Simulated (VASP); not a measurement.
# KAuF3 (Pm-3m) in VASP: a series of runs

KAuF3 is run at these levels: LDA; tasks: single point, relaxation of cell and atoms.

Program: VASP 6.6.1. These are calculated values, not measurements. Logs are shortened: lines on timing, memory, paths and dates and some standing lists are left out, and cuts for length are marked.

## Step 1: The cell of the first run

The structure is cubic, space group Pm-3m (No. 221). Conventional cell: a = 4.297 Å, b = 4.297 Å, c = 4.297 Å, α = 90.00°, β = 90.00°, γ = 90.00°. Within 4.0 Å of K (site symmetry m-3m) lie 12 F at 3.04 Å and 8 Au at 3.72 Å. Au (site symmetry m-3m) has 6 F at 2.15 Å within 2.8 Å. F (site symmetry 4/mmm) has 2 Au at 2.15 Å within 2.8 Å.

## Step 2: Single point, LDA

INCAR reads:

```
ALGO = Normal
EDIFF = 1E-6
ENCUT = 600
GGA_COMPAT = F
ISIF = 2
ISMEAR = -1
LASPH = T
LCHARG = T
LELF = T
LREAL = F
LVHAR = T
LWAVE = F
NBANDS = 28
NELM = 120
PREC = Accurate
SIGMA = 0.05
```

KPOINTS reads:

```
k-points
0
Gamma
  4 4 4
```

POSCAR reads:

```
KAuF3
1.0
    4.2969528410      0.0000000000      0.0000000000
    0.0000000000      4.2969528410      0.0000000000
    0.0000000000      0.0000000000      4.2969528410
K Au F
1 1 3
Direct
    0.0000000000      0.0000000000      0.0000000000
    0.5000000000      0.5000000000      0.5000000000
    0.5000000000      0.5000000000      0.0000000000
    0.0000000000      0.5000000000      0.5000000000
    0.5000000000      0.0000000000      0.5000000000
```

Potentials or basis: VASP PAW LDA potentials, release 64 (K_sv, Au, F).

Command:

```
$ cat potpaw_LDA.64/K_sv/POTCAR potpaw_LDA.64/Au/POTCAR potpaw_LDA.64/F/POTCAR > POTCAR
$ mpirun -np 1 vasp_std > vasp.out
```

OUTCAR:

```text
EDIFF = 1E-6
   ENCUT = 600
   ISIF = 2
   ISMEAR = -1
   LASPH = T
   LREAL = F
   NELM = 120
   PREC = Accurate

 ion  position               nearest neighbor table
   1  0.000  0.000  0.000-
   2  0.500  0.500  0.500-   3 2.15   4 2.15   5 2.15   3 2.15   5 2.15   4 2.15
   3  0.500  0.500  0.000-   2 2.15   2 2.15
   4  0.000  0.500  0.500-   2 2.15   2 2.15
   5  0.500  0.000  0.500-   2 2.15   2 2.15

  LATTYP: Found a simple cubic cell.
 ALAT       =     4.2969528410

  Lattice vectors:

 A1 = (   4.2969528410,   0.0000000000,   0.0000000000)
 A2 = (   0.0000000000,   4.2969528410,   0.0000000000)
 A3 = (   0.0000000000,   0.0000000000,   4.2969528410)

Analysis of symmetry for initial positions (statically):
=====================================================================
 Subroutine PRICEL returns:
 Original cell was already a primitive cell.

 Routine SETGRP: Setting up the symmetry group for a
 simple cubic supercell.

 Subroutine GETGRP returns: Found 48 space group operations
 (whereof 48 operations were pure point group operations)
 out of a pool of 48 trial point group operations.

The static configuration has the point symmetry O_h .

Analysis of symmetry for dynamics (positions and initial velocities):
=====================================================================
 Subroutine PRICEL returns:
 Original cell was already a primitive cell.

 Routine SETGRP: Setting up the symmetry group for a
 simple cubic supercell.

 Subroutine GETGRP returns: Found 48 space group operations
 (whereof 48 operations were pure point group operations)
 out of a pool of 48 trial point group operations.

The dynamic configuration has the point symmetry O_h .

 Subroutine INISYM returns: Found 48 space group operations
 (whereof 48 operations are pure point group operations),
 and found     1 'primitive' translations

----------------------------------------------------------------------------------------

                                     Primitive cell

  volume of cell :      79.3381

  direct lattice vectors                    reciprocal lattice vectors
     4.296952841  0.000000000  0.000000000     0.232723057  0.000000000  0.000000000
     0.000000000  4.296952841  0.000000000     0.000000000  0.232723057  0.000000000
     0.000000000  0.000000000  4.296952841     0.000000000  0.000000000  0.232723057

  length of vectors
     4.296952841  4.296952841  4.296952841     0.232723057  0.232723057  0.232723057

  position of ions in fractional coordinates (direct lattice)
     0.000000000  0.000000000  0.000000000
     0.500000000  0.500000000  0.500000000
     0.500000000  0.500000000  0.000000000
     0.000000000  0.500000000  0.500000000
     0.500000000  0.000000000  0.500000000

  ion indices of the primitive-cell ions
   primitive index   ion index
                 1           1
                 2           2
                 3           3
                 4           4
                 5           5

----------------------------------------------------------------------------------------

 KPOINTS: k-points

Automatic generation of k-mesh.
 Grid dimensions read from file:
 generate k-points for:    4    4    4

 Generating k-lattice:

  Cartesian coordinates                     Fractional coordinates (reciprocal lattice)
     0.058180764  0.000000000  0.000000000     0.250000000  0.000000000  0.000000000
     0.000000000  0.058180764  0.000000000     0.000000000  0.250000000  0.000000000
     0.000000000  0.000000000  0.058180764     0.000000000  0.000000000  0.250000000

  Length of vectors
     0.058180764  0.058180764  0.058180764

  Shift w.r.t. Gamma in fractional coordinates (k-lattice)
     0.000000000  0.000000000  0.000000000

 Subroutine IBZKPT returns following result:
 ===========================================

 Found     10 irreducible k-points:

 Following reciprocal coordinates:
            Coordinates               Weight
  0.000000  0.000000  0.000000      1.000000
  0.250000  0.000000  0.000000      6.000000
  0.500000  0.000000  0.000000      3.000000
  0.250000  0.250000  0.000000     12.000000
  0.500000  0.250000  0.000000     12.000000
  0.500000  0.500000  0.000000      3.000000
  0.250000  0.250000  0.250000      8.000000
  0.500000  0.250000  0.250000     12.000000
  0.500000  0.500000  0.250000      6.000000
  0.500000  0.500000  0.500000      1.000000
   k-points           NKPTS =     10   k-points in BZ     NKDIM =     10   number of bands    NBANDS=     28
   number of dos      NEDOS =    301   number of ions     NIONS =      5
   total plane-waves  NPLWV =  46656
   dimension x,y,z NGX =    36 NGY =   36 NGZ =   36
   dimension x,y,z NGXF=    72 NGYF=   72 NGZF=   72
   ions per type =               1   1   3
   NGX,Y,Z   is equivalent  to a cutoff of  13.93, 13.93, 13.93 a.u.
   NGXF,Y,Z  is equivalent  to a cutoff of  27.86, 27.86, 27.86 a.u.
 SYSTEM =  unknown system
   PREC   = accura    normal or accurate (medium, high low for compatibility)
   ISTART =      0    job   : 0-new  1-cont  2-samecut
   ICHARG =      2    charge: 1-file 2-atom 10-const
   ISPIN  =      1    spin polarized calculation?
   LNONCOLLINEAR =      F non collinear calculations
   LSORBIT =      F    spin-orbit coupling
   LASPH  =      T    aspherical Exc in radial PAW
   ENCUT  =  600.0 eV  44.10 Ry    6.64 a.u.   8.58  8.58  8.58*2*pi/ulx,y,z
   NELM   =    120;   NELMIN=  2; NELMDL= -5     # of ELM steps
   EDIFF  = 0.1E-05   stopping-criterion for ELM
   LREAL  =      F    real-space projection
   EDIFFG = 0.1E-04   stopping-criterion for IOM
   NSW    =      0    number of steps for IOM
   IBRION =     -1    ionic relax: 0-MD 1-quasi-New 2-CG
   NFREE  =      0    steps in history (QN), initial steepest desc. (CG)
   ISIF   =      2    stress and relaxation
   ISYM   =      2    0-nonsym 1-usesym 2-fastsym
   POTIM  = 0.5000    time-step for ionic-motion
   TEBEG  =    0.0;   TEEND  =   0.0 temperature during run
   PSTRESS=    0.0 pullay stress
   NELECT =      41.0000    total number of electrons
   NUPDOWN=      -1.0000    fix difference up-down
   EMIN   =  10.00;   EMAX   =-10.00  energy-range for DOS
   EFERMI =   0.00;   METHOD = LEGACY
   ISMEAR =    -1;   SIGMA  =   0.05  broadening in eV -4-tet -1-fermi 0-gaus
   EFERMI_NEDOS =   21; number of points for ismear=-14 and -15
   IALGO  =     38    algorithm
   IMIX   =      4    mixing-type and parameters
     AMIX     =   0.40;   BMIX     =  1.00
     AMIX_MAG =   1.60;   BMIX_MAG =  1.00
  volume/ion in A,a.u.               =      15.87       107.08
  Fermi-wavevector in a.u.,A,eV,Ry     =   1.313738  2.482605 23.482408  1.725908
  Thomas-Fermi vector in A             =   2.444040
   LORBIT       =      0    0 simple, 1 ext, 2 COOP (PROOUT), +10 PAW based schemes
   GGA     = CA    functional components
   LHFCALC =     F    Hartree Fock is set to
   AEXX    =    0.0000 exact exchange contribution
   IVDW    =     0    specifies the selected vdW correction
   LEPSILON=     F    determine dielectric tensor
   LRPA    =     F    only Hartree local field effects (RPA)
 non-spin polarized calculation
  energy-cutoff  :      600.00
  volume of cell :       79.34
 maximum number of plane-waves:      2680
 NGX is ok and might be reduce to    36

 number of electron      40.9999999 magnetization

 Free energy of the ion-electron system (eV)
  ---------------------------------------------------
  ext. energy  EPLUGINS =         0.00000000
  ---------------------------------------------------
  free energy    TOTEN  =       -20.51110493 eV

  energy without entropy =      -20.49955200  energy(sigma->0) =      -20.50532846

 E-fermi :   2.0154     XC(G=0): -10.0954

 val. band max:        1.7851482851   @ k =   0.5000   0.5000   0.2500
 cond. band min:       2.0700202735   @ k =   0.5000   0.2500   0.0000
 fundamental gap:      0.2848719884
 Fermi energy:         2.0154359964

 k-point     1 :       0.0000    0.0000    0.0000
  band No.  band energies     occupation
      1     -27.3044      2.00000
      2     -21.3706      2.00000
      3     -21.0069      2.00000
      4     -21.0069      2.00000
      5     -11.0114      2.00000
      6     -11.0114      2.00000
[... 20 lines left out ...]
     27      10.3244      0.00000
     28      10.3244      0.00000

 k-point     2 :       0.2500    0.0000    0.0000
  band No.  band energies     occupation
      1     -27.2998      2.00000
      2     -21.3159      2.00000
      3     -21.0050      2.00000
      4     -20.9957      2.00000
      5     -11.0212      2.00000
      6     -11.0012      2.00000
[... 20 lines left out ...]
     27      10.0397      0.00000
     28      10.2907      0.00000

 k-point     3 :       0.5000    0.0000    0.0000
  band No.  band energies     occupation
      1     -27.2952      2.00000
      2     -21.2681      2.00000
      3     -21.0031      2.00000
      4     -20.9754      2.00000
      5     -11.0307      2.00000
      6     -10.9909      2.00000
[... 20 lines left out ...]
     27      10.2565      0.00000
     28      10.7375      0.00000

 k-point     4 :       0.2500    0.2500    0.0000
  band No.  band energies     occupation
      1     -27.2958      2.00000
      2     -21.2536      2.00000
      3     -20.9967      2.00000
      4     -20.9940      2.00000
      5     -11.0368      2.00000
      6     -11.0115      2.00000
[... 144 lines left out ...]
     27      10.1516      0.00000
     28      10.6479      0.00000

 k-point     9 :       0.5000    0.5000    0.2500
  band No.  band energies     occupation
      1     -27.2856      2.00000
      2     -21.0523      2.00000
      3     -20.9764      2.00000
      4     -20.9764      2.00000
      5     -11.0863      2.00000
      6     -11.0863      2.00000
[... 20 lines left out ...]
     27      10.8777      0.00000
     28      10.9483      0.00000

 k-point    10 :       0.5000    0.5000    0.5000
  band No.  band energies     occupation
      1     -27.2829      2.00000
      2     -20.9722      2.00000
      3     -20.9722      2.00000
      4     -20.9722      2.00000
      5     -11.1097      2.00000
      6     -11.1097      2.00000
[... 20 lines left out ...]
     27      11.4277      0.00000
     28      11.4279      0.00000

------------------------ aborting loop because EDIFF is reached ----------------------------------------

  FORCE on cell =-STRESS in cart. coord.  units (eV):
  Direction    XX          YY          ZZ          XY          YZ          ZX
  --------------------------------------------------------------------------------------
  -------------------------------------------------------------------------------------
  Total        0.9676038      0.9676038      0.9676038      0.0000000     -0.0000000      0.0000000
  in kB       19.5400814     19.5400814     19.5400814      0.0000000     -0.0000000      0.0000000
  external PRESSURE =      19.5400814 kB  Pullay stress =       0.0000000 kB

 VOLUME and BASIS-vectors are now :
 -----------------------------------------------------------------------------
  energy-cutoff  :      600.00
  volume of cell :       79.34
      direct lattice vectors                 reciprocal lattice vectors
     4.296952841  0.000000000  0.000000000     0.232723057  0.000000000  0.000000000
     0.000000000  4.296952841  0.000000000     0.000000000  0.232723057  0.000000000
     0.000000000  0.000000000  4.296952841     0.000000000  0.000000000  0.232723057

 POSITION                                       TOTAL-FORCE (eV/Angst)
 -----------------------------------------------------------------------------------
      0.00000      0.00000      0.00000         0.000000      0.000000      0.000000
      2.14848      2.14848      2.14848         0.000000      0.000000      0.000000
      2.14848      2.14848      0.00000         0.000000      0.000000      0.000000
      0.00000      2.14848      2.14848         0.000000      0.000000      0.000000
      2.14848      0.00000      2.14848         0.000000      0.000000      0.000000
 -----------------------------------------------------------------------------------
    total drift:                                0.000000      0.000000      0.000000

  FREE ENERGIE OF THE ION-ELECTRON SYSTEM (eV)
  ---------------------------------------------------
  free  energy   TOTEN  =       -20.5111049251 eV

  energy  without entropy=      -20.4995520018  energy(sigma->0) =      -20.50532846
```

Wall time 20 s (1 thread of Intel Xeon 8481C, shared host); peak memory 0.19 GiB.

What came out:

```
Free energy            : -20.5111 eV
Pressure               : 2.0 GPa
Band gap on the k mesh : zero (an odd number of electrons rules out a gap without spin polarisation)
```

Levels at points of the mesh, in eV from the Fermi level:
```
           k point  band 16  band 17  band 18  band 19  band 20  band 21  band 22  band 23  band 24  band 25
(0.00, 0.00, 0.00)    -4.43    -3.41    -3.41    -3.41    -2.53    -2.53     0.51     5.84     5.84     6.31
(0.50, 0.00, 0.00)    -4.50    -3.39    -2.52    -2.21    -2.21    -1.08     3.65     4.69     6.59     7.80
(0.50, 0.50, 0.00)    -4.01    -2.21    -2.21    -1.92    -1.76     1.04     4.80     6.67     6.68     6.68
(0.50, 0.50, 0.50)    -3.99    -1.73    -1.73    -1.73     1.04     1.04     5.59     5.59     5.59     6.55
```

Caveat: the k points lie up to 0.37 Å⁻¹ apart, too coarse for converged energies and pressures of a metal; spin-orbit coupling is left out, which moves the levels of the heavy elements; an odd number of electrons without spin polarisation forces a metal; a magnetic or distorted state may lie lower.

[end of part 1 of 3]

The gap in the log of VASP goes by the Fermi energy; the results here count the filled bands.